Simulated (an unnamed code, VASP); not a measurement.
**SiO2: VASP beside the unnamed code**

The input INCAR:

```
SYSTEM = SiO2
PREC = Accurate
ENCUT = 600
EDIFF = 1E-6
ISMEAR = 0
SIGMA = 0.1
LREAL = .FALSE.
LASPH = .TRUE.
NELM = 80
ALGO = Normal
ISIF = 3
LWAVE = .FALSE.
LCHARG = .FALSE.
GGA = PE
IBRION = 2
NSW = 80
EDIFFG = -0.025
```

The input KPOINTS:

```
Automatic mesh
0
G
  3 3 4
  0 0 0
```

POSCAR

```
SiO2
1.0
    5.2295252955     -0.0214885495     -0.0597021254
   -2.6333722775      4.4450388385      0.0810906695
   -0.0653088078      0.0647227736      5.5147009137
Si O
3 6
Direct
    1.0010716435      0.4801074349      0.8472205538
    0.4984624134      0.4959474955      0.1724328412
    0.4848523748      0.0103675242      0.5020731055
    0.8052980713      0.5955429040     -0.0180241771
    0.2112845789      0.4361425053     -0.0191395754
    0.7822264329      0.1944085448      0.6607561511
    0.2024654081      0.7691184512      0.7046397436
    0.3917597714      0.2379843156      0.3204742418
    0.6225793057      0.7803808246      0.3295671154
```

Input for the unnamed code:

```yaml
crystal:
  lattice:
    - [5.2295252955, -0.0214885495, -0.0597021254]
    - [-2.6333722775, 4.4450388385, 0.0810906695]
    - [-0.0653088078, 0.0647227736, 5.5147009137]
  atoms:
    - { symbol: Si, position: [1.0010716435, 0.4801074349, 0.8472205538] }
    - { symbol: Si, position: [0.4984624134, 0.4959474955, 0.1724328412] }
    - { symbol: Si, position: [0.4848523748, 0.0103675242, 0.5020731055] }
    - { symbol: O, position: [0.8052980713, 0.595542904, -0.0180241771] }
    - { symbol: O, position: [0.2112845789, 0.4361425053, -0.0191395754] }
    - { symbol: O, position: [0.7822264329, 0.1944085448, 0.6607561511] }
    - { symbol: O, position: [0.2024654081, 0.7691184512, 0.7046397436] }
    - { symbol: O, position: [0.3917597714, 0.2379843156, 0.3204742418] }
    - { symbol: O, position: [0.6225793057, 0.7803808246, 0.3295671154] }
basis:
  ecutwfc: 420
kpoints:
  mp_grid: { grid: [3, 3, 4] }
hamiltonian:
  xc: pbe
scf:
  occupations: { method: gaussian, width: 0.1 }
  lower_state_search: "off"
output:
  forces: true
  stress: true
  eigenvalues: true
relax:
  adjacent_minimum: "off"
  f_tol: 0.025
  max_steps: 60
  cell: { stress_tol: 0.25 }
```

Change from the starting cell: cell x1, atoms moved at random (sigma 0.1 Å) and cell strained at random (1.5 %), then relaxed without symmetry.

Alike in both runs: task relaxation of cell and atoms; functional PBE; k mesh 3 × 3 × 4; occupations gaussian, width 0.1 eV; no spin polarisation.

```csv
,VASP,unnamed code
version,VASP 6.6.1,unnamed code
potentials or method,"VASP PAW PBE potentials, release 64 (Si, O), cutoff 600 eV","scalar-relativistic, plane waves, PAW"
valence electrons in the cell,48,48
```

|  | VASP | unnamed code | unnamed code less VASP |
| --- | --- | --- | --- |
| gap on the k mesh at the Fermi level, each at its own relaxed structure (eV) | 5.56 | 5.58 | +0.017 |
| relaxed volume (Å³/atom) | 14.00 | 13.91 | -0.085 |
| relaxed cell length with the largest relative difference (Å) | 5.586 | 5.567 | -0.0195 |

The k mesh is coarse, so the values compare programs but aren't converged.

Cost of the runs:

- unnamed code: 56 s of wall time on 1 thread of an Intel Xeon Platinum 8259CL (Skylake/Cascade Lake), started by `dft run input.yaml --threads 1 --pin off --max-ram 2560MiB --backend cpu --events-out ev --progress --plain --runs-dir out`.

Each time is that of a single run on a host shared with other jobs, which can slow it. The unnamed code's time covers its whole relaxation, of 7 steps. The unnamed code was a development build.
